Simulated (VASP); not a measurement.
The system is Si3C4.

```
Si C
1.0
    -3.04557    3.04557    3.04557
     3.04557   -3.04557    3.04557
     3.04557    3.04557   -3.04557
Si C
3 4
Direct
  0.00000 0.50000 0.50000
  0.50000 0.00000 0.50000
  0.50000 0.50000 0.00000
  0.50000 0.50000 0.50000
  0.00000 0.00000 0.50000
  0.00000 0.50000 0.00000
  0.50000 0.00000 0.00000
```

The cell was generated, and may not be a known phase.

```yaml
Program: VASP 6.6.1
Task: relaxation of cell and atoms
Functional: PBE
Potentials_or_basis: VASP PAW PBE potentials, release 64 (Si, C)
Cutoff: 600 eV
k_mesh: 4 × 4 × 4
Occupations: gaussian, width 0.2 eV
Spin: no spin polarisation
```

At the start: pressure -25.4 GPa; volume 16.14 Å³/atom.

Task: How do energy, volume and symmetry change on relaxing?

Result: Over 4 steps the energy falls by 864.0 meV/atom and the volume is 9.50 Å³/atom (-41.2 %); space group Im-3m (No. 229, to 0.1 Å) before and after.

Step by step:
```csv
step,energy change (eV),largest force (eV/Å),pressure (GPa),volume (Å³)
1,0.0000,0.0000,-25.40,113.00
2,-5.5121,0.0000,-16.06,76.10
3,-6.0455,0.0000,-1.45,67.24
4,-6.0481,0.0000,0.36,66.48
```

Final structure:
```
Si C
1.0
    -2.55193    2.55193    2.55193
     2.55193   -2.55193    2.55193
     2.55193    2.55193   -2.55193
Si C
3 4
Direct
  0.00000 0.50000 0.50000
  0.50000 0.00000 0.50000
  0.50000 0.50000 0.00000
  0.50000 0.50000 0.50000
  0.00000 0.00000 0.50000
  0.00000 0.50000 0.00000
  0.50000 0.00000 0.00000
```

Caveat: the k points lie up to 0.44 Å⁻¹ apart in the final cell, too coarse for converged energies and pressures of a metal; the volume moved by over 15 % at a fixed basis, so the end points are rough.

The PBE cell relaxation behind this (7 atoms in its input) took 2.2 min of wall time on one MPI rank of Intel Xeon 8481C. Launch command: `mpirun -np 1 vasp_std > vasp.out`. The host was shared, so the time is rough.
